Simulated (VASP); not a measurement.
A run of VASP 6.6.1:

INCAR

```
ALGO = Normal ; EDIFF = 1E-7
ENCUT = 520 ; GGA = PS
ISIF = 2 ; ISMEAR = -1
LASPH = T ; LCHARG = F
LREAL = F ; LWAVE = F
NBANDS = 21 ; NELM = 60
PREC = Accurate ; SIGMA = 0.15
```

Contents of KPOINTS:

```
k-points
0
Gamma
  4 4 4
```

File POSCAR:

```
Rb2Pd
1.0
    0.0000000000      4.1300806117      4.1300806117
    4.1300806117      0.0000000000      4.1300806117
    4.1300806117      4.1300806117      0.0000000000
Rb Pd
2 1
Direct
    0.2551400000      0.2854600000      0.2187300000
    0.7454600000      0.7858000000      0.7259100000
    0.0328300000      0.9988500000      0.9663900000
```

Potentials or basis: VASP PAW PBE potentials, release 64 (Rb_sv, Pd).

Run with:

```console
$ cat potpaw_PBE.64/Rb_sv/POTCAR potpaw_PBE.64/Pd/POTCAR > POTCAR
$ mpirun -np 1 vasp_std > vasp.out
```

Hardware: 1 thread of Intel Xeon 8259CL, on a shared host.

Q: How long does it take, and how much memory?

A: Wall time 5.6 min on 1 thread of Intel Xeon 8259CL, on a shared host, peak memory 0.35 GiB. Counts: scf iterations 16, k points 36.
